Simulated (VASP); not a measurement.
# CuSbSe4: single point with PBE

Crystal: CuSbSe4.

```
Cu Sb Se
1.0
     6.73251    0.00000   -0.03985
     0.00000    3.68053    0.00000
    -1.24336    0.00000    7.59436
Cu Sb Se
1 1 4
Direct
  0.00000 0.00000 0.00000
  0.50000 0.50000 0.00000
  0.43974 0.00000 0.23619
  0.89703 0.50000 0.16084
  0.10297 0.50000 0.83916
  0.56026 0.00000 0.76381
```

The cell was generated, and may not be a known phase.

```yaml
Program: VASP 6.6.1
Task: single point
Functional: PBE
Potentials_or_basis: VASP PAW PBE potentials, release 64 (Cu, Sb, Se)
Cutoff: 520 eV
k_mesh: 6 × 8 × 4
Occupations: gaussian, width 0.1 eV
Spin: no spin polarisation
```

```json
{"Pressure": "0.1 GPa", "Largest force": "0.017 eV/Å", "Band gap on the k mesh": "zero (bands 20 and 21 overlap by 0.27 eV)"}
```

Forces on the atoms (eV/Å):
```
Cu   0.000  0.000  0.000
Sb   0.000  0.000  0.000
Se   0.002  0.000  0.009
Se  -0.012  0.000  0.012
Se   0.012  0.000 -0.012
Se  -0.002  0.000 -0.009
```

Stress tensor (GPa, compression positive):
```
 0.03  0.00 -0.03
 0.00  0.17  0.00
-0.03  0.00  0.06
```

Levels at points of the mesh, in eV from the Fermi level:
| k point | band 16 | band 17 | band 18 | band 19 | band 20 | band 21 | band 22 | band 23 | band 24 | band 25 |
| --- | --- | --- | --- | --- | --- | --- | --- | --- | --- | --- |
| (0.00, 0.00, 0.00) | -1.07 | -0.81 | -0.36 | -0.34 | 0.09 | 0.45 | 1.11 | 2.60 | 3.43 | 3.86 |
| (0.50, 0.00, 0.00) | -1.70 | -1.53 | -0.85 | -0.35 | -0.03 | 0.47 | 1.15 | 3.10 | 4.12 | 4.19 |
| (0.00, 0.50, 0.00) | -2.06 | -1.74 | -1.26 | -0.65 | -0.64 | 0.48 | 0.92 | 3.63 | 4.04 | 4.64 |
| (0.50, 0.50, 0.00) | -2.56 | -1.19 | -0.89 | -0.72 | -0.17 | -0.17 | 0.85 | 3.12 | 3.75 | 4.28 |
| (0.00, 0.00, 0.50) | -1.07 | -0.84 | -0.43 | -0.41 | 0.10 | 0.97 | 1.11 | 2.68 | 3.05 | 4.14 |
| (0.50, 0.00, 0.50) | -1.53 | -1.50 | -0.79 | -0.41 | -0.04 | 0.79 | 1.14 | 2.70 | 4.19 | 4.30 |
| (0.00, 0.50, 0.50) | -2.07 | -1.59 | -1.35 | -1.16 | -0.60 | 0.64 | 0.84 | 3.33 | 4.13 | 4.67 |
| (0.50, 0.50, 0.50) | -2.56 | -1.25 | -1.10 | -0.91 | -0.22 | -0.05 | 0.78 | 3.20 | 3.78 | 4.36 |

It took 14 min on 1 thread of AMD EPYC 7R13, with other jobs on the host, peak memory 0.53 GiB.

Caveat: spin-orbit coupling is left out, which moves the levels of the heavy elements; this functional lacks dispersion, which binds layers or chains, so the pressure and a relaxed spacing across them are unreliable. With open d or f shells a metallic result of PBE can be an artefact of self-interaction; +U or a hybrid may open a gap.
